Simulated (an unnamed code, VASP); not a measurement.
**SiC: VASP beside the unnamed code**

The input POSCAR:

```
SiC
1.0
    3.0455690309      0.0000000000      0.0000000000
   -1.5227845155      2.6375401498      0.0000000000
    0.0000000000      0.0000000000     22.6000000000
Si C
1 1
Direct
    0.3333333333      0.6666666667      0.3227898112
    0.6666666667      0.3333333333      0.3224829201
```

File INCAR.step1:

```
ALGO     = Normal         # electronic algorithm
DIPOL    = 0.5 0.5 0.323
EDIFF    = 1E-5           # SCF threshold, eV
ENCUT    = 580            # plane-wave cutoff, eV
GGA      = PE             # functional
GGA_COMPAT= F            
IDIPOL   = 3            
ISMEAR   = 0              # smearing method
LASPH    = T              # aspherical terms in the spheres
LCHARG   = F              # write CHGCAR
LDIPOL   = T            
LREAL    = F              # projectors in reciprocal space
LWAVE    = T              # write WAVECAR
NBANDS   = 11             # bands
NELM     = 120            # most SCF steps
NELMDL   = -8           
PREC     = Accurate       # precision mode
SIGMA    = 0.04           # smearing width, eV
```

The input INCAR.step2:

```
ALGO     = Normal         # electronic algorithm
BPARAM   = 11.95        
CPARAM   = 0.0093       
DIPOL    = 0.5 0.5 0.323
EDIFF    = 1E-6           # SCF threshold, eV
ENCUT    = 580            # plane-wave cutoff, eV
GGA_COMPAT= F            
IDIPOL   = 3            
ISIF     = 2              # what is computed and relaxed
ISMEAR   = 0              # smearing method
ISTART   = 1            
IVDW_NL  = 2            
LASPH    = T              # aspherical terms in the spheres
LCHARG   = T              # write CHGCAR
LDIPOL   = T            
LELF     = T              # ELF
LMIXTAU  = T            
LREAL    = F              # projectors in reciprocal space
LUSE_VDW = T            
LVACPOTAV= T            
LVHAR    = T            
LWAVE    = F              # write WAVECAR
METAGGA  = R2SCAN         # meta-GGA
NBANDS   = 11             # bands
NELM     = 120            # most SCF steps
PREC     = Accurate       # precision mode
SIGMA    = 0.04           # smearing width, eV
```

File KPOINTS:

```
k-points
0
Gamma
  12 12 1
```

Input for the unnamed code:

```yaml
crystal:
  lattice:
    - [3.0455690309, 0.0, 0.0]
    - [-1.5227845155, 2.6375401498, 0.0]
    - [0.0, 0.0, 22.6]
  atoms:
    - { symbol: Si, position: [0.3333333333, 0.6666666667, 0.3227898112] }
    - { symbol: C, position: [0.6666666667, 0.3333333333, 0.3224829201] }
basis:
  ecutwfc: 500
kpoints:
  mp_grid: { grid: [12, 12, 1] }
hamiltonian:
  xc: r2scan
  dispersion: rvv10
  pseudopotentials: { kind: paw, paw: { folder: soft_1 } }
scf:
  occupations: { method: gaussian, width: 0.04 }
  n_extra_bands: 6
  max_iter: 160
output:
  forces: true
  eigenvalues: true
efield:
  axis: 3
  dipole_correction: true
```

Alike in both runs: task single point; functional r2SCAN; dispersion rVV10; k mesh 12 × 12 × 1; occupations gaussian, width 0.04 eV; no spin polarisation.

|  | VASP | unnamed code |
| --- | --- | --- |
| version | VASP 6.6.1 | unnamed code |
| potentials or method | VASP PAW PBE potentials, release 64 (Si, C), cutoff 580 eV | scalar-relativistic, plane waves, PAW |
| valence electrons in the cell | 8 | 8 |

|  | VASP | unnamed code | unnamed code less VASP |
| --- | --- | --- | --- |
| gap on the k mesh at the Fermi level (eV) | 2.92 | 2.93 | +0.008 |
| least direct gap on the mesh (eV) | 3.02 | 3.03 | +0.012 |
| rms of the force components (eV/Å) | 0.024 | 0.024 | -0.0004 |

VASP's potentials were made for PBE, not for r2SCAN. Atom by atom the forces differ by 0.000 eV/Å (rms over components).

Cost of the runs:

|  | VASP | unnamed code |
| --- | --- | --- |
| wall time | not given | 16 s |
| run on | 1 core | 2 threads |
| processor | Intel Xeon 8259CL | Intel Xeon Platinum 8375C (Ice Lake) |
| launch command | `mpirun -np 1 vasp_std > vasp.out` | `dft run input.yaml --threads 2 --pin off --max-ram 5120MiB --backend cpu --events-out ev --progress --plain --runs-dir out` |

Each time is that of a single run on a host shared with other jobs, which can slow it. A run may also have computed things that aren't shown. The unnamed code was a development build.
